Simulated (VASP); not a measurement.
# MgSi11N15 (a cell with a defect) in VASP: single point with LDA

Aim: the single point of MgSi11N15 (a cell with a defect) with LDA.

All numbers are computed with VASP 6.6.1; they aren't measurements. Logs are shortened: lines on timing, memory, paths and dates and some standing lists are left out, and cuts for length are marked.

**1. The cell of the first run**

The cell holds a defect, 27 atoms: a = 7.663 Å, b = 7.663 Å, c = 5.852 Å, α = 90.00°, β = 90.00°, γ = 120.00°.

**2. Single point, LDA**

File INCAR:

```
ALGO = Normal
EDIFF = 1E-6
ENCUT = 520
GGA_COMPAT = F
ISIF = 2
ISMEAR = -1
LASPH = T
LCHARG = F
LREAL = F
LWAVE = F
NBANDS = 80
NELECT = 120.0
NELM = 120
PREC = Accurate
SIGMA = 0.01
```

File KPOINTS:

```
Automatic mesh
0
Gamma
  1 1 1
  0.25 0.25 0.25
```

File POSCAR:

```
MgSi11N15
1.0
    7.6633883300      0.0000000000      0.0000000000
   -3.8316941700      6.6366889800      0.0000000000
    0.0000000000      0.0000000000      5.8522780000
Si N Mg
11 15 1
Direct
    0.2638091600      0.8513398800      0.3725626300
    0.4025668700      0.2526419200      0.1297564200
    0.8368464600      0.5923910500      0.1304917600
    0.1669789100      0.4218558500      0.3711052100
    0.6007735400      0.7611434900      0.3684457300
    0.7717198900      0.1744309800      0.1260161800
    0.2544069200      0.8450897500      0.8845811800
    0.8711532400      0.6616178400      0.6279923000
    0.1675858200      0.4203122600      0.8814446900
    0.5979493400      0.7608276900      0.8810780900
    0.7746207500      0.1488662500      0.6202867300
    0.3460687900      0.6836768800      0.3777163400
    0.6657272900      0.3343342500      0.1352563400
    0.9934181500      0.7044705400      0.3765193700
    0.3259560300      0.9924873500      0.1265870400
    0.6677658500      0.6826210700      0.1242860200
    0.3048359900      0.3099255000      0.3539623400
    0.0197800600      0.3760640900      0.1252873400
    0.7445051600      0.0208429200      0.3629150000
    0.3430825300      0.6819418900      0.8730297200
    0.9871339600      0.6973888800      0.8821078600
    0.5742086500      1.1859236900      0.5908423700
    0.6663946600      0.6862448700      0.6256642500
    0.3116561500      0.3161069100      0.9044597600
    0.0225016200      0.3514049400      0.6263231900
    0.7275848400      0.0228025300      0.8807723700
    0.3450720700      0.2117534600      0.6311068200
```

Potentials or basis: VASP PAW LDA potentials, release 64 (Si, N, Mg).

Started as:

```
$ cat potpaw_LDA.64/Si/POTCAR potpaw_LDA.64/N/POTCAR potpaw_LDA.64/Mg/POTCAR > POTCAR
$ mpirun -np 1 vasp_std > vasp.out
```

OUTCAR:

```text
EDIFF = 1E-6
   ENCUT = 520
   ISIF = 2
   ISMEAR = -1
   LASPH = T
   LREAL = F
   NELECT = 120.0
   NELM = 120
   PREC = Accurate

 ion  position               nearest neighbor table
   1  0.264  0.851  0.373-  12 1.69  15 1.72  14 1.80   7 2.86  27 2.93   5 2.99   4 2.99   7 3.00
                             8 3.00   2 3.06
   2  0.403  0.253  0.130-  24 1.67  17 1.67  15 1.77  13 1.79  27 2.94  27 2.96   3 3.03   4 3.05
                             9 3.05   1 3.06   7 3.09
   3  0.837  0.592  0.130-  13 1.74  16 1.75  21 1.78  14 1.79   8 2.95   8 2.98   6 2.99   2 3.03
                             5 3.04  10 3.08   7 3.14
   4  0.167  0.422  0.371-  17 1.66  18 1.75  25 1.77  12 1.78   9 2.87   9 2.99   1 2.99  27 2.99
                             6 3.01   5 3.03  11 3.04   2 3.05
   5  0.601  0.761  0.368-  16 1.73  19 1.73  12 1.73  23 1.77  10 2.85   8 2.96  11 2.97   1 2.99
                            10 3.00   4 3.03   3 3.04   6 3.10
   6  0.772  0.174  0.126-  18 1.75  19 1.76  26 1.77  13 1.78  11 2.90  11 2.97   3 2.99   4 3.01
                             9 3.01   5 3.10  10 3.11
   7  0.254  0.845  0.885-  20 1.70  15 1.72  21 1.78   1 2.86  27 2.94   8 2.95   9 2.98   1 3.00
                            10 3.01   2 3.09   3 3.14
   8  0.871  0.662  0.628-  23 1.67  21 1.68  14 1.69   3 2.95   7 2.95  10 2.96   5 2.96   3 2.98
                             1 3.00
   9  0.168  0.420  0.881-  24 1.66  18 1.75  20 1.77  25 1.78   4 2.87  27 2.95   7 2.98   4 2.99
                            10 3.01   6 3.01   2 3.05  11 3.08
  10  0.598  0.761  0.881-  16 1.73  20 1.73  26 1.74  23 1.77   5 2.85   8 2.96  11 3.00   5 3.00
                             7 3.01   9 3.01   3 3.08   6 3.11
  11  0.775  0.149  0.620-  22 1.70  26 1.74  19 1.75  25 1.75   6 2.90   6 2.97   5 2.97  10 3.00
                             4 3.04   9 3.08
  12  0.346  0.684  0.378-   1 1.69   5 1.73   4 1.78
  13  0.666  0.334  0.135-   3 1.74   6 1.78   2 1.79
  14  0.993  0.704  0.377-   8 1.69   3 1.79   1 1.80
  15  0.326  0.992  0.127-   1 1.72   7 1.72   2 1.77
  16  0.668  0.683  0.124-   5 1.73  10 1.73   3 1.75
  17  0.305  0.310  0.354-   4 1.66   2 1.67  27 1.88
  18  0.020  0.376  0.125-   9 1.75   6 1.75   4 1.75
  19  0.745  0.021  0.363-   5 1.73  11 1.75   6 1.76
  20  0.343  0.682  0.873-   7 1.70  10 1.73   9 1.77
  21  0.987  0.697  0.882-   8 1.68   7 1.78   3 1.78
  22  0.574  0.186  0.591-  11 1.70  27 1.88
  23  0.666  0.686  0.626-   8 1.67  10 1.77   5 1.77
  24  0.312  0.316  0.904-   9 1.66   2 1.67  27 1.86
  25  0.023  0.351  0.626-  11 1.75   4 1.77   9 1.78
  26  0.728  0.023  0.881-  10 1.74  11 1.74   6 1.77
  27  0.345  0.212  0.631-  24 1.86  17 1.88  22 1.88   1 2.93   7 2.94   2 2.94   9 2.95   2 2.96
                             4 2.99

  LATTYP: Found a hexagonal cell.
 ALAT       =     7.6633883300
 C/A-ratio  =     0.7636671597

  Lattice vectors:

 A1 = (   7.6633883300,   0.0000000000,   0.0000000000)
 A2 = (  -3.8316941700,   6.6366889800,   0.0000000000)
 A3 = (   0.0000000000,   0.0000000000,   5.8522780000)

Analysis of symmetry for initial positions (statically):
=====================================================================
 Subroutine PRICEL returns:
 Original cell was already a primitive cell.

 Routine SETGRP: Setting up the symmetry group for a
 hexagonal supercell.

 Subroutine GETGRP returns: Found  1 space group operations
 (whereof  1 operations were pure point group operations)
 out of a pool of 24 trial point group operations.

The static configuration has the point symmetry C_1 .

Analysis of symmetry for dynamics (positions and initial velocities):
=====================================================================
 Subroutine PRICEL returns:
 Original cell was already a primitive cell.

 Routine SETGRP: Setting up the symmetry group for a
 hexagonal supercell.

 Subroutine GETGRP returns: Found  1 space group operations
 (whereof  1 operations were pure point group operations)
 out of a pool of 24 trial point group operations.

The dynamic configuration has the point symmetry C_1 .

 Subroutine INISYM returns: Found  1 space group operations
 (whereof  1 operations are pure point group operations),
 and found     1 'primitive' translations

----------------------------------------------------------------------------------------

                                     Primitive cell

  volume of cell :     297.6441

  direct lattice vectors                    reciprocal lattice vectors
     7.663388330  0.000000000  0.000000000     0.130490582  0.075338772  0.000000000
    -3.831694170  6.636688980  0.000000000     0.000000000  0.150677545  0.000000000
     0.000000000  0.000000000  5.852278000     0.000000000  0.000000000  0.170873632

  length of vectors
     7.663388330  7.663388339  5.852278000     0.150677545  0.150677545  0.170873632

  position of ions in fractional coordinates (direct lattice)
     0.263809160  0.851339880  0.372562630
     0.402566870  0.252641920  0.129756420
     0.836846460  0.592391050  0.130491760
     0.166978910  0.421855850  0.371105210
     0.600773540  0.761143490  0.368445730
     0.771719890  0.174430980  0.126016180
[... 19 lines left out ...]
     0.727584840  0.022802530  0.880772370
     0.345072070  0.211753460  0.631106820

  ion indices of the primitive-cell ions
   primitive index   ion index
                 1           1
                 2           2
                 3           3
                 4           4
                 5           5
                 6           6
[... 19 lines left out ...]
                26          26
                27          27

----------------------------------------------------------------------------------------

 KPOINTS: Automatic mesh

Automatic generation of k-mesh.
 Grid dimensions read from file:
 generate k-points for:    1    1    1

 Generating k-lattice:

  Cartesian coordinates                     Fractional coordinates (reciprocal lattice)
     0.130490582  0.075338772  0.000000000     1.000000000  0.000000000  0.000000000
     0.000000000  0.150677545  0.000000000     0.000000000  1.000000000  0.000000000
     0.000000000  0.000000000  0.170873632     0.000000000  0.000000000  1.000000000

  Length of vectors
     0.150677545  0.150677545  0.170873632

  Shift w.r.t. Gamma in fractional coordinates (k-lattice)
     0.250000000  0.250000000  0.250000000

 Subroutine IBZKPT returns following result:
 ===========================================

 Found      6 irreducible k-points:

 Following reciprocal coordinates:
            Coordinates               Weight
  0.250000  0.250000  0.250000      2.000000
 -0.250000  0.500000  0.250000      2.000000
  0.500000  0.250000  0.250000      2.000000
 -0.250000 -0.250000  0.250000      2.000000
  0.250000  0.500000  0.250000      2.000000
  0.500000 -0.250000  0.250000      2.000000
   k-points           NKPTS =      6   k-points in BZ     NKDIM =      6   number of bands    NBANDS=     80
   number of dos      NEDOS =    301   number of ions     NIONS =     27
   total plane-waves  NPLWV = 172800
   dimension x,y,z NGX =    60 NGY =   60 NGZ =   48
   dimension x,y,z NGXF=   120 NGYF=  120 NGZF=   96
   ions per type =              11  15   1
   NGX,Y,Z   is equivalent  to a cutoff of  13.02, 13.02, 13.64 a.u.
   NGXF,Y,Z  is equivalent  to a cutoff of  26.03, 26.03, 27.27 a.u.
 SYSTEM =  unknown system
   PREC   = accura    normal or accurate (medium, high low for compatibility)
   ISTART =      0    job   : 0-new  1-cont  2-samecut
   ICHARG =      2    charge: 1-file 2-atom 10-const
   ISPIN  =      1    spin polarized calculation?
   LNONCOLLINEAR =      F non collinear calculations
   LSORBIT =      F    spin-orbit coupling
   LASPH  =      T    aspherical Exc in radial PAW
   ENCUT  =  520.0 eV  38.22 Ry    6.18 a.u.  14.25 14.25 10.88*2*pi/ulx,y,z
   NELM   =    120;   NELMIN=  2; NELMDL= -5     # of ELM steps
   EDIFF  = 0.1E-05   stopping-criterion for ELM
   LREAL  =      F    real-space projection
   EDIFFG = 0.1E-04   stopping-criterion for IOM
   NSW    =      0    number of steps for IOM
   IBRION =     -1    ionic relax: 0-MD 1-quasi-New 2-CG
   NFREE  =      0    steps in history (QN), initial steepest desc. (CG)
   ISIF   =      2    stress and relaxation
   ISYM   =      2    0-nonsym 1-usesym 2-fastsym
   POTIM  = 0.5000    time-step for ionic-motion
   TEBEG  =    0.0;   TEEND  =   0.0 temperature during run
   PSTRESS=    0.0 pullay stress
   NELECT =     120.0000    total number of electrons
   NUPDOWN=      -1.0000    fix difference up-down
   EMIN   =  10.00;   EMAX   =-10.00  energy-range for DOS
   EFERMI =   0.00;   METHOD = LEGACY
   ISMEAR =    -1;   SIGMA  =   0.01  broadening in eV -4-tet -1-fermi 0-gaus
   EFERMI_NEDOS =   21; number of points for ismear=-14 and -15
   IALGO  =     38    algorithm
   IMIX   =      4    mixing-type and parameters
     AMIX     =   0.40;   BMIX     =  1.00
     AMIX_MAG =   1.60;   BMIX_MAG =  1.00
  volume/ion in A,a.u.               =      11.02        74.39
  Fermi-wavevector in a.u.,A,eV,Ry     =   1.209399  2.285432 19.900496  1.462645
  Thomas-Fermi vector in A             =   2.344977
   LORBIT       =      0    0 simple, 1 ext, 2 COOP (PROOUT), +10 PAW based schemes
   GGA     = CA    functional components
   LHFCALC =     F    Hartree Fock is set to
   AEXX    =    0.0000 exact exchange contribution
   IVDW    =     0    specifies the selected vdW correction
   LEPSILON=     F    determine dielectric tensor
   LRPA    =     F    only Hartree local field effects (RPA)
 non-spin polarized calculation
  energy-cutoff  :      520.00
  volume of cell :      297.64
 maximum number of plane-waves:      8005
 NGX is ok and might be reduce to    60
   NGX = 29   NGY = 29   NGZ = 21

 number of electron     120.0000005 magnetization

 Free energy of the ion-electron system (eV)
  ---------------------------------------------------
  ext. energy  EPLUGINS =         0.00000000
  ---------------------------------------------------
  free energy    TOTEN  =      -235.01714000 eV

  energy without entropy =     -235.01712892  energy(sigma->0) =     -235.01713446

 E-fermi :   5.9116     XC(G=0): -10.8883

 val. band max:        5.8234879199   @ k =  -0.2500  -0.2500   0.2500
 cond. band min:       5.9991243872   @ k =  -0.2500  -0.2500   0.2500
 fundamental gap:      0.1756364673
 Fermi energy:         5.9116096537

 k-point     1 :       0.2500    0.2500    0.2500
  band No.  band energies     occupation
      1     -11.6399      2.00000
      2     -11.0225      2.00000
      3     -10.7020      2.00000
      4     -10.3743      2.00000
      5     -10.0578      2.00000
      6      -9.7891      2.00000
[... 64 lines left out ...]
     71      11.9188      0.00000
     72      11.9879      0.00000

 k-point     2 :      -0.2500    0.5000    0.2500
  band No.  band energies     occupation
      1     -11.6405      2.00000
      2     -11.1172      2.00000
      3     -10.5363      2.00000
      4     -10.4133      2.00000
      5      -9.9228      2.00000
      6      -9.8063      2.00000
[... 292 lines left out ...]
 k-point     6 :       0.5000   -0.2500    0.2500
  band No.  band energies     occupation
      1     -11.5316      2.00000
      2     -11.2895      2.00000
      3     -10.5262      2.00000
      4     -10.3152      2.00000
      5     -10.1485      2.00000
      6      -9.7121      2.00000
[... 64 lines left out ...]
     71      11.7876      0.00000
     72      11.9444      0.00000
 [bands above 72 left out]

------------------------ aborting loop because EDIFF is reached ----------------------------------------

  FORCE on cell =-STRESS in cart. coord.  units (eV):
  Direction    XX          YY          ZZ          XY          YZ          ZX
  --------------------------------------------------------------------------------------
  -------------------------------------------------------------------------------------
  Total      -13.7220293    -20.2546703    -12.8309051     -7.7721457     -0.3412192     -2.3255210
  in kB      -73.8638050   -109.0281178    -69.0670057    -41.8363963     -1.8367362    -12.5179615
  external PRESSURE =     -83.9863095 kB  Pullay stress =       0.0000000 kB

 VOLUME and BASIS-vectors are now :
 -----------------------------------------------------------------------------
  energy-cutoff  :      520.00
  volume of cell :      297.64
      direct lattice vectors                 reciprocal lattice vectors
     7.663388330  0.000000000  0.000000000     0.130490582  0.075338772  0.000000000
    -3.831694170  6.636688980  0.000000000     0.000000000  0.150677545  0.000000000
     0.000000000  0.000000000  5.852278000     0.000000000  0.000000000  0.170873632

 POSITION                                       TOTAL-FORCE (eV/Angst)
 -----------------------------------------------------------------------------------
     -1.24040      5.65008      2.18034        -0.116209     -0.181531     -0.280879
      2.11698      1.67671      0.75937        -0.231477      0.141511      0.219738
      4.14322      3.93152      0.76367        -0.121044     -0.021711     -0.045786
     -0.33680      2.79973      2.17181         0.138643     -0.057397      0.079504
      1.68749      5.05147      2.15625         0.107313     -0.016124     -0.045784
      5.24562      1.15764      0.73748         0.180108      0.029727     -0.018072
[... 19 lines left out ...]
      5.48839      0.15133      5.15452        -0.090794      0.117525      0.105188
      1.83305      1.40534      3.69341         0.085697      0.201185     -0.121221
 -----------------------------------------------------------------------------------
    total drift:                                0.000169     -0.000071      0.000146

  FREE ENERGIE OF THE ION-ELECTRON SYSTEM (eV)
  ---------------------------------------------------
  free  energy   TOTEN  =      -235.0171399985 eV

  energy  without entropy=     -235.0171289221  energy(sigma->0) =     -235.01713446
```

Wall time 3.1 min (1 thread of Intel Xeon (Emerald Rapids), shared host); peak memory 0.38 GiB.

What came out:

| Property | Result |
| --- | --- |
| Free energy | -235.0171 eV |
| Largest force | 0.431 eV/Å |

Forces in eV/Å, atoms in the order of the input:
```
Si  -0.116 -0.182 -0.281
Si  -0.231  0.142  0.220
Si  -0.121 -0.022 -0.046
Si   0.139 -0.057  0.080
Si   0.107 -0.016 -0.046
Si   0.180  0.030 -0.018
Si   0.050 -0.282  0.322
Si   0.048  0.020 -0.026
Si  -0.074  0.125 -0.098
Si  -0.025 -0.105  0.063
Si   0.030  0.143 -0.117
N   -0.034 -0.017  0.014
N    0.112  0.131 -0.153
N    0.065 -0.090  0.152
N    0.004 -0.182 -0.091
N   -0.033  0.041 -0.008
N    0.039  0.037 -0.158
N   -0.082 -0.140  0.024
N   -0.237  0.052  0.014
N   -0.054  0.044  0.063
N    0.159  0.084 -0.220
N    0.092 -0.073  0.129
N    0.001  0.192  0.031
N    0.048 -0.122  0.133
N   -0.062 -0.072  0.032
N   -0.091  0.118  0.105
Mg   0.086  0.201 -0.121
```

Levels at points of the mesh, in eV from the Fermi level:
| k point | band 56 | band 57 | band 58 | band 59 | band 60 | band 61 | band 62 | band 63 | band 64 | band 65 |
| --- | --- | --- | --- | --- | --- | --- | --- | --- | --- | --- |
| (0.25, 0.25, 0.25) | -0.97 | -0.77 | -0.51 | -0.46 | -0.13 | 0.13 | 2.29 | 2.69 | 3.89 | 4.76 |

Caveat: the cell carries a net charge on a neutralising background, which shifts energy and pressure; the cell is charged against a uniform background, so pressure and absolute levels hang on convention.
